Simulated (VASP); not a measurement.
# Mn (P6_3/mmc) in VASP: a series of runs

Mn is run at these levels: PBE; tasks: relaxation of shape and atoms at fixed volume.

Program: VASP 6.6.1. These are calculated values, not measurements. Logs are shortened: lines on timing, memory, paths and dates and some standing lists are left out, and cuts for length are marked.

### Step 1. The cell of the first run

Symmetry: P6_3/mmc, No. 194, hexagonal system. The conventional cell has a = 2.404 Å, b = 2.404 Å, c = 3.891 Å, α = 90.00°, β = 90.00°, γ = 120.00°. Mn (site symmetry -6m2) has 12 Mn at 2.39 to 2.40 Å within 3.2 Å.

This isn't the form of Mn at room conditions, which is a 58-atom cubic cell.

### Step 2. Relaxation of shape and atoms at fixed volume, PBE (9.74 Å³/atom)

File INCAR:

```
SYSTEM = Mn
PREC     = Accurate       ! precision mode
ENCUT    = 600            ! plane-wave cutoff, eV
EDIFF    = 1E-6           ! SCF threshold, eV
ISMEAR   = 0              ! smearing method
SIGMA    = 0.1            ! smearing width, eV
LREAL    = .False.        ! projectors in reciprocal space
LASPH    = .True.         ! aspherical terms in the spheres
NELM     = 100            ! most SCF steps
ALGO     = Fast           ! electronic algorithm
ISIF     = 4              ! what is computed and relaxed
LWAVE    = .False.        ! write WAVECAR
LCHARG   = .False.        ! write CHGCAR
GGA      = PE             ! functional
IBRION   = 2              ! ionic algorithm
NSW      = 50             ! ionic steps
EDIFFG   = -0.01          ! ionic threshold
```

File KPOINTS:

```
regular mesh
0
Gamma
  21 21 10
  0 0 0
```

File POSCAR:

```
Mn
1.0
    2.4044728138      0.0000000000      0.0000000000
   -1.2022364069      2.0823345394      0.0000000000
    0.0000000000      0.0000000000      3.8912980168
Mn
2
Direct
    0.6666666667      0.3333333333      0.7500000000
    0.3333333333      0.6666666667      0.2500000000
```

Potentials or basis: VASP PAW PBE potentials, release 64 (Mn_pv).

On the command line:

```console
$ cat potpaw_PBE.64/Mn_pv/POTCAR > POTCAR
$ mpirun -np 1 vasp_std > vasp.out
```

OUTCAR:

```text
SYSTEM = Mn
   PREC = Accurate
   ENCUT = 600
   EDIFF = 1E-6
   ISMEAR = 0
   LREAL = .False.
   LASPH = .True.
   NELM = 100
   ISIF = 4
   GGA = PE
   IBRION = 2
   NSW = 50
   EDIFFG = -0.01

 ion  position               nearest neighbor table
   1  0.667  0.333  0.750-   2 2.39   2 2.39   2 2.39   2 2.39   2 2.39   2 2.39
   2  0.333  0.667  0.250-   1 2.39   1 2.39   1 2.39   1 2.39   1 2.39   1 2.39

  LATTYP: Found a hexagonal cell.
 ALAT       =     2.4044728138
 C/A-ratio  =     1.6183580843

  Lattice vectors:

 A1 = (   2.4044728138,   0.0000000000,   0.0000000000)
 A2 = (  -1.2022364069,   2.0823345394,   0.0000000000)
 A3 = (   0.0000000000,   0.0000000000,   3.8912980168)

Analysis of symmetry for initial positions (statically):
=====================================================================
 Subroutine PRICEL returns:
 Original cell was already a primitive cell.

 Routine SETGRP: Setting up the symmetry group for a
 hexagonal supercell.

 Subroutine GETGRP returns: Found 24 space group operations
 (whereof 12 operations were pure point group operations)
 out of a pool of 24 trial point group operations.

The static configuration has the point symmetry D_3d.
 The point group associated with its full space group is D_6h.

Analysis of symmetry for dynamics (positions and initial velocities):
=====================================================================
 Subroutine PRICEL returns:
 Original cell was already a primitive cell.

 Routine SETGRP: Setting up the symmetry group for a
 hexagonal supercell.

 Subroutine GETGRP returns: Found 24 space group operations
 (whereof 12 operations were pure point group operations)
 out of a pool of 24 trial point group operations.

The dynamic configuration has the point symmetry D_3d.
 The point group associated with its full space group is D_6h.

 Subroutine INISYM returns: Found 24 space group operations
 (whereof 12 operations are pure point group operations),
 and found     1 'primitive' translations

----------------------------------------------------------------------------------------

                                     Primitive cell

  volume of cell :      19.4834

  direct lattice vectors                    reciprocal lattice vectors
     2.404472814  0.000000000  0.000000000     0.415891581  0.240115116  0.000000000
    -1.202236407  2.082334539  0.000000000     0.000000000  0.480230233  0.000000000
     0.000000000  0.000000000  3.891298017     0.000000000  0.000000000  0.256983658

  length of vectors
     2.404472814  2.404472814  3.891298017     0.480230232  0.480230233  0.256983658

  position of ions in fractional coordinates (direct lattice)
     0.666666667  0.333333333  0.750000000
     0.333333333  0.666666667  0.250000000

  ion indices of the primitive-cell ions
   primitive index   ion index
                 1           1
                 2           2

----------------------------------------------------------------------------------------

 KPOINTS: regular mesh

Automatic generation of k-mesh.
 Grid dimensions read from file:
 generate k-points for:   21   21   10

 Generating k-lattice:

  Cartesian coordinates                     Fractional coordinates (reciprocal lattice)
     0.019804361  0.011434053  0.000000000     0.047619048  0.000000000  0.000000000
     0.000000000  0.022868106  0.000000000     0.000000000  0.047619048  0.000000000
     0.000000000  0.000000000  0.025698366     0.000000000  0.000000000  0.100000000

  Length of vectors
     0.022868106  0.022868106  0.025698366

  Shift w.r.t. Gamma in fractional coordinates (k-lattice)
     0.000000000  0.000000000  0.000000000

 Subroutine IBZKPT returns following result:
 ===========================================

 Found    288 irreducible k-points:

 Following reciprocal coordinates:
            Coordinates               Weight
  0.000000  0.000000  0.000000      1.000000
  0.047619 -0.000000  0.000000      6.000000
  0.095238 -0.000000  0.000000      6.000000
  0.142857 -0.000000  0.000000      6.000000
  0.190476 -0.000000  0.000000      6.000000
  0.238095  0.000000  0.000000      6.000000
[... 16 lines left out ...]
  0.142857  0.095238  0.000000     12.000000
  0.190476  0.095238  0.000000     12.000000
 [... further k-points ...]
   k-points           NKPTS =    288   k-points in BZ     NKDIM =    288   number of bands    NBANDS=     17
   number of dos      NEDOS =    301   number of ions     NIONS =      2
   total plane-waves  NPLWV =  12800
   dimension x,y,z NGX =    20 NGY =   20 NGZ =   32
   dimension x,y,z NGXF=    40 NGYF=   40 NGZF=   64
   ions per type =               2
   NGX,Y,Z   is equivalent  to a cutoff of  13.83, 13.83, 13.67 a.u.
   NGXF,Y,Z  is equivalent  to a cutoff of  27.66, 27.66, 27.34 a.u.
 SYSTEM =  Mn
   PREC   = accura    normal or accurate (medium, high low for compatibility)
   ISTART =      0    job   : 0-new  1-cont  2-samecut
   ICHARG =      2    charge: 1-file 2-atom 10-const
   ISPIN  =      1    spin polarized calculation?
   LNONCOLLINEAR =      F non collinear calculations
   LSORBIT =      F    spin-orbit coupling
   LASPH  =      T    aspherical Exc in radial PAW
   ENCUT  =  600.0 eV  44.10 Ry    6.64 a.u.   4.80  4.80  7.77*2*pi/ulx,y,z
   NELM   =    100;   NELMIN=  2; NELMDL= -5     # of ELM steps
   EDIFF  = 0.1E-05   stopping-criterion for ELM
   LREAL  =      F    real-space projection
   EDIFFG = -.1E-01   stopping-criterion for IOM
   NSW    =     50    number of steps for IOM
   IBRION =      2    ionic relax: 0-MD 1-quasi-New 2-CG
   NFREE  =      1    steps in history (QN), initial steepest desc. (CG)
   ISIF   =      4    stress and relaxation
   ISYM   =      2    0-nonsym 1-usesym 2-fastsym
   POTIM  = 0.5000    time-step for ionic-motion
   TEBEG  =    0.0;   TEEND  =   0.0 temperature during run
   PSTRESS=    0.0 pullay stress
   NELECT =      26.0000    total number of electrons
   NUPDOWN=      -1.0000    fix difference up-down
   EMIN   =  10.00;   EMAX   =-10.00  energy-range for DOS
   EFERMI =   0.00;   METHOD = LEGACY
   ISMEAR =     0;   SIGMA  =   0.10  broadening in eV -4-tet -1-fermi 0-gaus
   EFERMI_NEDOS =   21; number of points for ismear=-14 and -15
   IALGO  =     68    algorithm
   IMIX   =      4    mixing-type and parameters
     AMIX     =   0.40;   BMIX     =  1.00
     AMIX_MAG =   1.60;   BMIX_MAG =  1.00
  volume/ion in A,a.u.               =       9.74        65.74
  Fermi-wavevector in a.u.,A,eV,Ry     =   1.802372  3.405988 44.199114  3.248543
  Thomas-Fermi vector in A             =   2.862701
   LORBIT       =      0    0 simple, 1 ext, 2 COOP (PROOUT), +10 PAW based schemes
   GGA     = PE    functional components
   LHFCALC =     F    Hartree Fock is set to
   AEXX    =    0.0000 exact exchange contribution
   IVDW    =     0    specifies the selected vdW correction
   LEPSILON=     F    determine dielectric tensor
   LRPA    =     F    only Hartree local field effects (RPA)
 conjugate gradient relaxation of ions
 non-spin polarized calculation
 RMM-DIIS sequential band-by-band and
 Gauss-broadening in eV      SIGMA  =   0.10
  energy-cutoff  :      600.00
  volume of cell :       19.48
 maximum number of plane-waves:       666
 NGX is ok and might be reduce to    20
   NGX =  9   NGY =  9   NGZ = 15

--------------------------------------- Ionic step        1  -------------------------------------------

 number of electron      25.9999978 magnetization

 Free energy of the ion-electron system (eV)
  ---------------------------------------------------
  ext. energy  EPLUGINS =         0.00000000
  ---------------------------------------------------
  free energy    TOTEN  =       -17.71469617 eV

  energy without entropy =      -17.70147861  energy(sigma->0) =      -17.70808739

------------------------ aborting loop because EDIFF is reached ----------------------------------------

  FORCE on cell =-STRESS in cart. coord.  units (eV):
  Direction    XX          YY          ZZ          XY          YZ          ZX
  --------------------------------------------------------------------------------------
  -------------------------------------------------------------------------------------
  Total        3.9716766      3.9716766      3.9301649     -0.0000000      0.0000000      0.0000000
  in kB      326.6025643    326.6025643    323.1889409     -0.0000000      0.0000000      0.0000000
  external PRESSURE =     325.4646898 kB  Pullay stress =       0.0000000 kB

 VOLUME and BASIS-vectors are now :
 -----------------------------------------------------------------------------
  energy-cutoff  :      600.00
  volume of cell :       19.48
      direct lattice vectors                 reciprocal lattice vectors
     2.404472814  0.000000000  0.000000000     0.415891581  0.240115116  0.000000000
    -1.202236407  2.082334539  0.000000000     0.000000000  0.480230233  0.000000000
     0.000000000  0.000000000  3.891298017     0.000000000  0.000000000  0.256983658

 POSITION                                       TOTAL-FORCE (eV/Angst)
 -----------------------------------------------------------------------------------
      1.20224      0.69411      2.91847         0.000000      0.000000      0.000000
     -0.00000      1.38822      0.97282        -0.000000     -0.000000      0.000000
 -----------------------------------------------------------------------------------
    total drift:                               -0.000000      0.000000     -0.000000

  FREE ENERGIE OF THE ION-ELECTRON SYSTEM (eV)
  ---------------------------------------------------
  free  energy   TOTEN  =       -17.7146961697 eV

  energy  without entropy=      -17.7014786140  energy(sigma->0) =      -17.70808739

--------------------------------------- Ionic step        2  -------------------------------------------

 number of electron      25.9999978 magnetization

 Free energy of the ion-electron system (eV)
  ---------------------------------------------------
  ext. energy  EPLUGINS =         0.00000000
  ---------------------------------------------------
  free energy    TOTEN  =       -17.71470427 eV

  energy without entropy =      -17.70148715  energy(sigma->0) =      -17.70809571

 E-fermi :  11.8166     XC(G=0): -14.6222

 val. band max:       11.8147929385   @ k =   0.2857   0.2857   0.5000
 cond. band min:      11.8285173950   @ k =   0.4286  -0.0000   0.4000
 fundamental gap:      0.0137244565
 Fermi energy:        11.8166267359

 k-point     1 :       0.0000    0.0000    0.0000
  band No.  band energies     occupation
      1     -36.6431      2.00000
      2     -35.7312      2.00000
      3     -35.7312      2.00000
      4     -35.5904      2.00000
      5     -35.5904      2.00000
      6     -35.5779      2.00000
[... 9 lines left out ...]
     16      12.7465      0.00000
     17      13.6557      0.00000

 k-point     2 :       0.0476   -0.0000    0.0000
  band No.  band energies     occupation
      1     -36.6353      2.00000
      2     -35.7485      2.00000
      3     -35.7368      2.00000
      4     -35.6084      2.00000
      5     -35.5928      2.00000
      6     -35.5808      2.00000
[... 9 lines left out ...]
     16      12.2355      0.00000
     17      13.6764      0.00000

 k-point     3 :       0.0952   -0.0000    0.0000
  band No.  band energies     occupation
      1     -36.6121      2.00000
      2     -35.7988      2.00000
      3     -35.7528      2.00000
      4     -35.6604      2.00000
      5     -35.6000      2.00000
      6     -35.5895      2.00000
[... 392 lines left out ...]
 k-point    23 :       0.1429    0.0952    0.0000
  band No.  band energies     occupation
      1     -36.5045      2.00000
      2     -35.9929      2.00000
      3     -35.9238      2.00000
      4     -35.7849      2.00000
      5     -35.6524      2.00000
      6     -35.6339      2.00000
[... 9 lines left out ...]
     16      12.3368      0.00000
     17      13.8519      0.00000

 k-point    24 :       0.1905    0.0952    0.0000
  band No.  band energies     occupation
      1     -36.4462      2.00000
      2     -36.0968      2.00000
      3     -36.0121      2.00000
      4     -35.8327      2.00000
      5     -35.6765      2.00000
      6     -35.6609      2.00000
[... 9 lines left out ...]
     16      12.8042      0.00000
     17      13.8931      0.00000

 [... further k-points ...]
[... 5 lines left out ...]
  --------------------------------------------------------------------------------------
  -------------------------------------------------------------------------------------
  Total        3.9470180      3.9470180      3.9614192      0.0000000      0.0000000      0.0000000
  in kB      324.5748224    324.5748224    325.7590714      0.0000000      0.0000000      0.0000000
  external PRESSURE =     324.9695720 kB  Pullay stress =       0.0000000 kB

 VOLUME and BASIS-vectors are now :
 -----------------------------------------------------------------------------
  energy-cutoff  :      600.00
  volume of cell :       19.48
      direct lattice vectors                 reciprocal lattice vectors
     2.405275627  0.000000000  0.000000000     0.415752768  0.240034973  0.000000000
    -1.202637814  2.083029796  0.000000000     0.000000000  0.480069945 -0.000000000
    -0.000000000  0.000000000  3.888700838     0.000000000  0.000000000  0.257155292

 POSITION                                       TOTAL-FORCE (eV/Angst)
 -----------------------------------------------------------------------------------
      1.20264      0.69434      2.91653        -0.000000     -0.000000      0.000000
     -0.00000      1.38869      0.97218         0.000000      0.000000      0.000000
 -----------------------------------------------------------------------------------
    total drift:                               -0.000000      0.000000     -0.000000

  FREE ENERGIE OF THE ION-ELECTRON SYSTEM (eV)
  ---------------------------------------------------
  free  energy   TOTEN  =       -17.7147042737 eV

  energy  without entropy=      -17.7014871516  energy(sigma->0) =      -17.70809571

 reached required accuracy - stopping structural energy minimisation
```

Run time: 75 s. Hardware: 1 thread of AMD EPYC 9R45 (Zen 5), shared host; peak memory 0.18 GiB.

Results:

```yaml
Free_energy: -17.7147 eV
Energy_gained_by_relaxing: 0.0 meV/atom
Ionic_steps: 2
Pressure_after_relaxing: 32.5 GPa
Band_gap_on_the_k_mesh: zero (bands 13 and 14 overlap by 2.49 eV)
```

Final structure:
```
CELL_PARAMETERS angstrom
2.40528 0.00000 0.00000
-1.20264 2.08303 0.00000
0.00000 0.00000 3.88870
ATOMIC_POSITIONS crystal
Mn 0.66667 0.33333 0.75000
Mn 0.33333 0.66667 0.25000
```

Caveat: the run has no spin polarisation. Spin polarisation is off, so any magnetic state and its effect on volume and gap are missing.

(Part 1 of 2 ends here.)
